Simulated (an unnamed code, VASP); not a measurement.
## S: VASP beside the unnamed code

File INCAR:

```
PREC     = Accurate       # precision mode
ENCUT    = 520            # plane-wave cutoff, eV
EDIFF    = 1E-6           # SCF threshold, eV
ISMEAR   = 0              # smearing method
SIGMA    = 0.1            # smearing width, eV
LREAL    = False          # projectors in reciprocal space
LASPH    = True           # aspherical terms in the spheres
NELM     = 100            # most SCF steps
ALGO     = Normal         # electronic algorithm
ISIF     = 2              # what is computed and relaxed
LWAVE    = False          # write WAVECAR
LCHARG   = False          # write CHGCAR
LDIPOL   = True         
IDIPOL   = 3            
DIPOL    = 0.5 0.5 0.500
GGA      = PE             # functional
IVDW     = 12             # dispersion correction
NBANDS   = 20             # bands
```

KPOINTS

```
Automatic mesh
0
Gamma
  6 6 1
```

File POSCAR:

```
S
1.0
    3.3172050000      0.0000000000      0.0000000000
   -1.6586020600      2.8727841200      0.0000000000
    0.0000000000      0.0000000000     20.0000000000
S
4
Direct
    0.6666666700      0.3333333300      0.4257500000
    0.3333333300      0.6666666700      0.3695819300
    0.0000000000      0.0000000000      0.5742500000
    0.3333333300      0.6666666700      0.6304180700
```

Input for the unnamed code:

```yaml
crystal:
  lattice:
    - [3.317205, 0.0, 0.0]
    - [-1.65860206, 2.87278412, 0.0]
    - [0.0, 0.0, 20.0]
  atoms:
    - { symbol: S, position: [0.66666667, 0.33333333, 0.42575] }
    - { symbol: S, position: [0.33333333, 0.66666667, 0.36958193] }
    - { symbol: S, position: [0.0, 0.0, 0.57425] }
    - { symbol: S, position: [0.33333333, 0.66666667, 0.63041807] }
  periodic: [true, true, false]
basis:
  ecutwfc: 420
kpoints:
  mp_grid: { grid: [6, 6, 1] }
hamiltonian:
  xc: pbe
  dispersion: d3bj
scf:
  occupations: { method: gaussian, width: 0.1 }
  lower_state_search: "off"
output:
  forces: true
  stress: true
  eigenvalues: true
```

Alike in both runs: task single point; functional PBE; dispersion D3(BJ); k mesh 6 × 6 × 1; occupations gaussian, width 0.1 eV; no spin polarisation.

```csv
,VASP,unnamed code
version,VASP 6.6.1,unnamed code
potentials or method,"VASP PAW PBE potentials, release 64 (S)","scalar-relativistic, plane waves, PAW"
plane-wave cutoff (eV),520,420
valence electrons in the cell,24,24
```

|  | VASP | unnamed code | unnamed code less VASP |
| --- | --- | --- | --- |
| gap on the k mesh at the Fermi level (eV) | none | none | - |
| rms of the force components (eV/Å) | 0.624 | 0.630 | +0.0065 |

Atom by atom the forces differ by 0.006 eV/Å (rms over components). A gap of «none» marks a metal or a gap that the smearing closes. The unnamed code's warnings: slab cell height set, structure snapped to symmetry.

The k mesh is coarse, so the values compare programs but aren't converged.

How long it took:

- unnamed code: 11 s of wall time on 1 thread of an Intel Xeon at 2.5 GHz (Skylake/Cascade Lake), started by `dft run input.yaml --threads 1 --pin off --max-ram 2560MiB --backend cpu --events-out ev --progress --plain --runs-dir out`.

Each time is that of a single run on a host shared with other jobs, which can slow it. A time includes anything else that the run computed. The unnamed code was a development build.
